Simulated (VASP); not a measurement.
# MgAl35N36 (a cell with a defect) in VASP: notebook, part 2 of 2

VASP 6.6.1.

## 3. Single point, PBE, collinear spin

Contents of INCAR:

```
SYSTEM = MgAl35N36
PREC = Accurate
ENCUT = 520
EDIFF = 1E-6
ISMEAR = 0
SIGMA = 0.01
LREAL = Auto
LASPH = .TRUE.
NELM = 150
ALGO = Normal
ISIF = 2
LWAVE = .FALSE.
LCHARG = .FALSE.
ISPIN = 2
MAGMOM = 0 0 0 0 0 0 0 0 0 0 0 0 0 0 0 0 0 0 0 0 0 0 0 0 0 0 0 0 0 0 0 0 0 0 0 0.02 0.02 0.01 0.01 0.17 0.04 0.06 0.01 0.01 0.01 0.01 0.01 0.09 0.03 0.01 0.01 0.26 0.04 0.06 0.25 0.17 0.04 0.05 0.02 0.04 0 0.01 0 0.09 0.03 0.01 0.01 0.02 0.02 0.01 0.01 0.02
LORBIT = 11
NUPDOWN = 2.0
GGA = PE
NBANDS = 190
NELECT = 286.0
LUSENCCL = .FALSE.
```

Contents of KPOINTS:

```
Automatic mesh
0
Gamma
  1 1 1
  0.25 0.25 0.25
```

Contents of POSCAR:

```
MgAl35N36
1.0
    9.3892708692      0.0000000883      0.0000000000
   -4.6946355111      8.1313470516      0.0000000000
    0.0000000000      0.0000000000     10.0348065900
Al N Mg
35 36 1
Direct
    0.2222165726      0.1102956936      0.2488912479
    0.1087215950      0.2196671550      0.4999735167
    0.2219786593      0.1103591896      0.7497797646
    0.1104590036      0.2201428796      0.9991191741
    0.2198844018      0.4419668576      0.2476111584
    0.1106364647      0.5566998284      0.5008597372
    0.2188312020      0.4422006155      0.7507100598
    0.1106634624      0.5560140533      0.9989662926
    0.2224315161      0.7774893992      0.2493442053
    0.1113866469      0.8889031700      0.4993931691
    0.2223174949      0.7778779797      0.7498365742
    0.1114022395      0.8886246997      0.9997028635
    0.5564357357      0.1106968680      0.2486265755
    0.4426650689      0.2183650038      0.5011848166
    0.5563808162      0.1110796660      0.7498955453
    0.4435247696      0.2199712906      0.9986757222
    0.5570955029      0.4425639667      0.2458587602
    0.5574400902      0.4423273491      0.7510668275
    0.4444430477      0.5553349292      0.9992799656
    0.5575299244      0.7793996508      0.2477352591
    0.4435967158      0.8894237815      0.5004112149
    0.5578295050      0.7810452095      0.7508557881
    0.4440578264      0.8891291730      0.9991411133
    0.8891887613      0.1108939358      0.2491187085
    0.7782259500      0.2217676480      0.4996908634
    0.8889305511      0.1112119028      0.7497830264
    0.7781075126      0.2219330228      0.9996742003
    0.8890106920      0.4436400433      0.2486412400
    0.7816238522      0.5578666546      0.5010313583
    0.8889258275      0.4436685028      0.7499786850
    0.7795943547      0.5562460748      0.9989741521
    0.8898439778      0.7779667747      0.2490250845
    0.7803234450      0.8912725705      0.5001159296
    0.8897653241      0.7782193580      0.7498354359
    0.7795366525      0.8895215061      0.9991032678
    0.2220794045      0.1111634724      0.4400304609
    0.1110542439      0.2203506270      0.1888559723
    0.2218753490      0.1104950322      0.9397463195
    0.1111282804      0.2214282899      0.6904928949
    0.2048996973      0.4353516537      0.4362080432
    0.1114106558      0.5556788848      0.1892596466
    0.2216174274      0.4438877324      0.9419921223
    0.1113524386      0.5555075396      0.6908481768
    0.2222047409      0.7780085869      0.4403779271
    0.1118474435      0.8883034583      0.1901062776
    0.2223626546      0.7780297277      0.9400775444
    0.1116865864      0.8885639426      0.6897976196
    0.5559573197      0.1112993160      0.4394579909
    0.4442224327      0.2203186961      0.1888606197
    0.5559545880      0.1111461624      0.9400032467
    0.4446007290      0.2214002007      0.6908561538
    0.5655040306      0.4348970199      0.4352908069
    0.4447966889      0.5547400201      0.1920596033
    0.5558637301      0.4440627197      0.9423232959
    0.4449111031      0.5553631070      0.7049245137
    0.5645840537      0.7947457436      0.4365280604
    0.4444961662      0.8885131341      0.1894789698
    0.5560295082      0.7782806192      0.9422082183
    0.4448930419      0.8888608417      0.6906918512
    0.8886554694      0.1112789614      0.4394636330
    0.7783311224      0.2217076020      0.1900097933
    0.8887118908      0.1111689915      0.9397796063
    0.7781614002      0.2219595844      0.6898319494
    0.8889589422      0.4441626695      0.4394960237
    0.7797232143      0.5559151496      0.1892174144
    0.8888666413      0.4440893805      0.9399819800
    0.7786766673      0.5554350719      0.6908337730
    0.8892568628      0.7782118766      0.4400869992
    0.7794260377      0.8887165394      0.1891754405
    0.8894140719      0.7779145146      0.9399756291
    0.7788172144      0.8889727058      0.6906968576
    0.4437939264      0.5557139374      0.4951248844
```

Potentials or basis: VASP PAW PBE potentials, release 64 (Al, N, Mg).

On the command line:

```bash
$ cat potpaw_PBE.64/Al/POTCAR potpaw_PBE.64/N/POTCAR potpaw_PBE.64/Mg/POTCAR > POTCAR
$ mpirun -np 1 vasp_std > vasp.out
```

Wall time 11 min (1 × NVIDIA H100 80GB with 1 thread of AMD EPYC 7R13 (Zen 3), shared host); peak memory 2.4 GiB.

Results (log left out):

| Item | Value |
| --- | --- |
| Free energy | -537.2390 eV |
| Largest force | 0.181 eV/Å |
| Net moment | 2.00 μB per cell |
| Site moments | Al -0.00, +0.00 (each value once); N +0.01, +0.02, +0.16, +0.03, +0.05, +0.07, +0.20, +0.22, +0.00 (each value once); Mg +0.03 μB |
| Valence electrons inside the program's atomic spheres | Al 0.80, 0.81, 0.79 (each value once); N 3.84, 3.85, 3.82, 3.83, 3.80, 3.79 (each value once); Mg 0.45 |

Forces in eV/Å, atoms in the order of the input:
```
Al   0.069 -0.018  0.025
Al   0.147 -0.022  0.091
Al   0.023 -0.020 -0.015
Al  -0.041  0.038 -0.046
Al  -0.011  0.081 -0.057
Al  -0.094 -0.031 -0.042
Al   0.030  0.008  0.012
Al  -0.014  0.033  0.023
Al   0.038 -0.016 -0.030
Al  -0.037  0.028  0.002
Al   0.037  0.002  0.018
Al  -0.011 -0.003 -0.002
Al  -0.010  0.009  0.033
Al   0.027  0.126 -0.091
Al   0.016 -0.018  0.003
Al  -0.016  0.047  0.015
Al   0.040 -0.002  0.099
Al   0.033  0.020 -0.025
Al  -0.009  0.002  0.003
Al  -0.040  0.006 -0.042
Al  -0.037  0.107  0.024
Al   0.007  0.009 -0.002
Al  -0.047  0.037  0.018
Al  -0.025 -0.013 -0.071
Al  -0.130  0.091 -0.004
Al   0.016 -0.012  0.021
Al  -0.038  0.022  0.005
Al   0.044  0.002  0.042
Al  -0.026 -0.124 -0.054
Al   0.013  0.008 -0.014
Al  -0.006  0.011 -0.006
Al   0.049 -0.051  0.011
Al   0.104 -0.120  0.086
Al   0.050 -0.042  0.004
Al   0.003  0.001 -0.007
N   -0.007 -0.038  0.005
N   -0.036  0.009  0.050
N    0.040 -0.023  0.014
N   -0.045  0.009 -0.022
N   -0.039  0.022 -0.016
N   -0.024 -0.005  0.000
N    0.038 -0.026  0.007
N   -0.029  0.003 -0.002
N    0.061 -0.044 -0.012
N   -0.057  0.030 -0.002
N    0.026 -0.042 -0.014
N   -0.052  0.021 -0.004
N    0.057 -0.070  0.010
N   -0.049  0.000 -0.011
N    0.053 -0.039 -0.014
N   -0.036  0.003  0.027
N   -0.057 -0.008  0.078
N   -0.047  0.025  0.008
N    0.031 -0.034 -0.003
N   -0.013 -0.027 -0.015
N   -0.024  0.013 -0.056
N   -0.030  0.000 -0.010
N    0.040 -0.035 -0.015
N   -0.040  0.001 -0.004
N    0.018 -0.008 -0.035
N   -0.011  0.008  0.001
N    0.048 -0.020  0.011
N   -0.015  0.007 -0.003
N    0.046 -0.006  0.019
N   -0.061  0.029 -0.043
N    0.028 -0.030 -0.002
N   -0.041  0.037  0.026
N    0.004  0.043  0.008
N   -0.040  0.041  0.013
N    0.023 -0.002  0.000
N   -0.056  0.035 -0.036
Mg   0.142 -0.072  0.010
```

Caveat: the k points lie up to 0.39 Å⁻¹ apart; the cell carries a net charge on a neutralising background, which shifts energy and pressure; the total moment is fixed, so each spin has its own Fermi level and the state may be an excited one.
